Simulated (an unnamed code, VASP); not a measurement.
## One calculation of CsTaP2S7, two programs

POSCAR

```
CsTaP2S7
1.0
    4.0323757700      4.6902872600     -0.0011640200
    4.1913424400     -4.8339453200     -0.1306422100
    1.0163436100     -0.1065797800     -6.7246716300
P S Ta Cs
2 7 1 1
Direct
    0.9539840000      0.6641990000      0.5837720000
    0.3371660000      0.0800730000      0.4111400000
    0.6893610000      0.6031930000      0.8016950000
    0.3785490000      0.3445520000      0.2252330000
    0.8479570000      0.4918170000      0.3178350000
    0.4808330000      0.1714890000      0.6462590000
    0.1826170000      0.5461690000      0.7338860000
    0.4313120000      0.8060210000      0.2877400000
    0.0146010000      0.9967170000      0.4475180000
    0.4955110000      0.4936730000      0.4786530000
    0.8890330000      0.1151820000      0.9743310000
```

Contents of INCAR.step1:

```
  PREC = Accurate
  ENCUT = 520
  ISMEAR = -1
  SIGMA = 0.1
  LREAL = False
  LASPH = True
  NELM = 100
  NBANDS = 47
  GGA = PE
  ALGO = Normal
  EDIFF = 1E-4
  LWAVE = True
  LCHARG = False
```

The input INCAR.step2:

```
  PREC = Accurate
  ENCUT = 520
  EDIFF = 1E-6
  ISMEAR = -1
  SIGMA = 0.1
  LREAL = False
  LASPH = True
  NELM = 100
  ALGO = Normal
  ISIF = 2
  LWAVE = False
  LCHARG = True
  METAGGA = R2SCAN
  LMIXTAU = True
  LELF = True
  LVHAR = True
  NBANDS = 47
  ISTART = 1
```

Contents of KPOINTS:

```
regular mesh
0
Gamma
  3 3 3
```

Input for the unnamed code:

```yaml
crystal:
  lattice:
    - [4.03237577, 4.69028726, -0.00116402]
    - [4.19134244, -4.83394532, -0.13064221]
    - [1.01634361, -0.10657978, -6.72467163]
  atoms:
    - { symbol: P, position: [0.953984, 0.664199, 0.583772] }
    - { symbol: P, position: [0.337166, 0.080073, 0.41114] }
    - { symbol: S, position: [0.689361, 0.603193, 0.801695] }
    - { symbol: S, position: [0.378549, 0.344552, 0.225233] }
    - { symbol: S, position: [0.847957, 0.491817, 0.317835] }
    - { symbol: S, position: [0.480833, 0.171489, 0.646259] }
    - { symbol: S, position: [0.182617, 0.546169, 0.733886] }
    - { symbol: S, position: [0.431312, 0.806021, 0.28774] }
    - { symbol: S, position: [0.014601, 0.996717, 0.447518] }
    - { symbol: Ta, position: [0.495511, 0.493673, 0.478653] }
    - { symbol: Cs, position: [0.889033, 0.115182, 0.974331] }
kpoints:
  mp_grid: { grid: [3, 3, 3], shift: [0.0, 0.0, 0.0] }
magnetization:
  spin_polarized: false
scf:
  occupations: { method: fermi_dirac }
  lower_state_search: "off"
  max_iter: 200
hamiltonian:
  pseudopotentials: { kind: paw }
  xc: r2scan
basis:
  ecutwfc: 500
  fft_grid_basis: typed
output:
  forces: true
  stress: true
  eigenvalues: true
  bader: true
  populations: true
  elf: true
  write_potential: true
  volumetric_format: npy
  dos:
    e_range: [-12, 8]
    de: 0.05
    projected: { site_lists: { Cs: [Cs], P: [P], S: [S], Ta: [Ta] } }
checkpoint:
  read: saved_state
```

Alike in both runs: task single point; functional r2SCAN; k mesh 3 × 3 × 3; no spin polarisation.

|  | VASP | unnamed code |
| --- | --- | --- |
| version | VASP 6.6.1 | unnamed code |
| potentials or method | VASP PAW PBE potentials, release 64 (P, S, Ta_pv, Cs_sv), cutoff 520 eV | PAW plane waves |
| occupations | fermi-dirac, width 0.1 eV | fermi-dirac |
| valence electrons in the cell | 72 | 74 |

VASP gave:

```
pressure (GPa)                                                : 8.7
traceless stress, the component that is largest in VASP (GPa) : -3.60
rms of the force components (eV/Å)                            : 1.713
```

**Question.** Estimate the unnamed code's values.

**Answer.** Pressure (GPa): 9.0; traceless stress, the component that is largest in VASP (GPa): -3.61; rms of the force components (eV/Å): 1.730.

VASP's potentials were made for PBE, not for r2SCAN. Atom by atom the forces differ by 0.060 eV/Å (rms over components). VASP's potentials hold 72 valence electrons a cell and the unnamed code's 74, so a difference there can come from the potentials and not from the codes.

Neither program's run includes spin-orbit coupling.
